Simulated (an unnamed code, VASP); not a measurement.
**One calculation of Ru, two programs**

INCAR

```
SYSTEM = Ru
  PREC = Accurate
  ENCUT = 520
  EDIFF = 1E-7
  ISMEAR = 0
  SIGMA = 0.15
  LREAL = .FALSE.
  LASPH = .TRUE.
  NELM = 60
  ALGO = Fast
  ISIF = 2
  LWAVE = .FALSE.
  LCHARG = .TRUE.
  GGA = PE
  LELF = .TRUE.
  LVHAR = .TRUE.
  NBANDS = 21
```

The input KPOINTS:

```
regular mesh
0
G
  30 30 16
  0 0 0
```

Contents of POSCAR:

```
Ru
1.0
    2.9300582066      0.0000000000      0.0000000000
   -1.4650291033      2.5375048415      0.0000000000
    0.0000000000      0.0000000000      3.7028437034
Ru
2
Direct
    0.3333333333      0.6666666667      0.2500000000
    0.6666666667      0.3333333333      0.7500000000
```

Input for the unnamed code:

```yaml
crystal:
  lattice:
    - [2.9300582066, 0.0, 0.0]
    - [-1.4650291033, 2.5375048415, 0.0]
    - [0.0, 0.0, 3.7028437034]
  atoms:
    - { symbol: Ru, position: [0.3333333333, 0.6666666667, 0.25] }
    - { symbol: Ru, position: [0.6666666667, 0.3333333333, 0.75] }
basis:
  ecutwfc: 420
kpoints:
  mp_grid: { grid: [30, 30, 16] }
hamiltonian:
  xc: pbe
scf:
  occupations: { method: gaussian, width: 0.15 }
output:
  forces: true
  stress: true
  eigenvalues: true
```

Alike in both runs: task single point; functional PBE; k mesh 30 × 30 × 16; occupations gaussian, width 0.15 eV; no spin polarisation.

|  | VASP | unnamed code |
| --- | --- | --- |
| version | VASP 6.6.1 | unnamed code |
| potentials or method | VASP PAW PBE potentials, release 64 (Ru_pv) | scalar-relativistic, plane waves, PAW |
| plane-wave cutoff (eV) | 520 | 420 |
| valence electrons in the cell | 28 | 32 |

|  | VASP | unnamed code | unnamed code less VASP |
| --- | --- | --- | --- |
| gap on the k mesh at the Fermi level (eV) | none | none | - |
| pressure (GPa) | 17.3 | 17.2 | -0.09 |
| traceless stress, the component that is largest in VASP (GPa) | 43.48 | 43.40 | -0.083 |

A gap of «none» marks a metal or a gap that the smearing closes. With one functional, cell and mesh, what is left measures potentials, basis and numerics. VASP's potentials hold 28 valence electrons a cell and the unnamed code's 32, so a difference there can come from the potentials and not from the codes.

Run times:

- unnamed code: 44 s of wall time on 1 thread of an Intel Xeon at 2.5 GHz (Skylake/Cascade Lake), started by `dft run input.yaml --threads 1 --pin off --max-ram 2560MiB --backend cpu --events-out ev --progress --plain --runs-dir out`.

Each time is that of a single run on a host shared with other jobs, which can slow it. A run may also have computed things that aren't shown. The unnamed code was a development build.
